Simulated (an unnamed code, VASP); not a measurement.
# One calculation of LiS3, two programs

File INCAR:

```
PREC = Accurate
ENCUT = 600
EDIFF = 1E-6
ISMEAR = 0
SIGMA = 0.1
LREAL = False
LASPH = True
NELM = 100
ALGO = Normal
ISIF = 3
LWAVE = False
LCHARG = False
GGA = PE
IBRION = 2
NSW = 90
EDIFFG = -0.04
```

Contents of KPOINTS:

```
regular mesh
0
Gamma
  4 4 4
```

File POSCAR:

```
LiS3
1.0
    5.0000000000      0.0000000000      0.0000000000
    0.0000000000      5.0000000000      0.0000000000
    0.0000000000      0.0000000000      5.0000000000
Li S
1 3
Direct
    0.0000000000      0.0000000000      0.9733260700
    0.0000000000      0.5000000000      0.0000000000
    0.5000000000      0.0000000000      0.0000000000
    0.0000000000      0.0000000000      0.5000000000
```

Input for the unnamed code:

```yaml
crystal:
  lattice:
    - [5.0, 0.0, 0.0]
    - [0.0, 5.0, 0.0]
    - [0.0, 0.0, 5.0]
  atoms:
    - { symbol: Li, position: [0.0, 0.0, 0.97332607] }
    - { symbol: S, position: [0.0, 0.5, 0.0] }
    - { symbol: S, position: [0.5, 0.0, 0.0] }
    - { symbol: S, position: [0.0, 0.0, 0.5] }
basis:
  ecutwfc: 420
kpoints:
  mp_grid: { grid: [4, 4, 4] }
hamiltonian:
  xc: pbe
scf:
  occupations: { method: gaussian, width: 0.1 }
  lower_state_search: "off"
output:
  forces: true
  stress: true
  eigenvalues: true
relax:
  adjacent_minimum: "off"
  f_tol: 0.04
  max_steps: 70
  cell: { stress_tol: 0.4 }
```

Alike in both runs: task relaxation of cell and atoms; functional PBE; k mesh 4 × 4 × 4; occupations gaussian, width 0.1 eV; no spin polarisation.

```csv
,VASP,unnamed code
version,VASP 6.6.1,unnamed code
potentials or method,"VASP PAW PBE potentials, release 64 (Li_sv, S), cutoff 600 eV","scalar-relativistic, plane waves, PAW"
valence electrons in the cell,21,21
```

The unnamed code gave:

- gap on the k mesh at the Fermi level, each at its own relaxed structure (eV): none
- relaxed volume (Å³/atom): 24.24
- relaxed cell length with the largest relative difference (Å): 4.453

Task: Estimate VASP's values.

Result: gap on the k mesh at the Fermi level, each at its own relaxed structure (eV): none; relaxed volume (Å³/atom): 24.19; relaxed cell length with the largest relative difference (Å): 4.449.

A gap of «none» marks a metal or a gap that the smearing closes.

Noted on VASP's run: the cutoff is short for stress, so the pressure is rough; the volume moved by over 15 %.

Run times:

- unnamed code: 18 s of wall time on 1 thread of an AMD EPYC 9R45 (Zen 5), started by `dft run input.yaml --threads 1 --pin off --max-ram 2048MiB --backend cpu --events-out ev --progress --plain --runs-dir out`.

Each time is that of a single run on a host shared with other jobs, which can slow it. The unnamed code's time covers its whole relaxation, of 13 steps. The unnamed code was a development build.
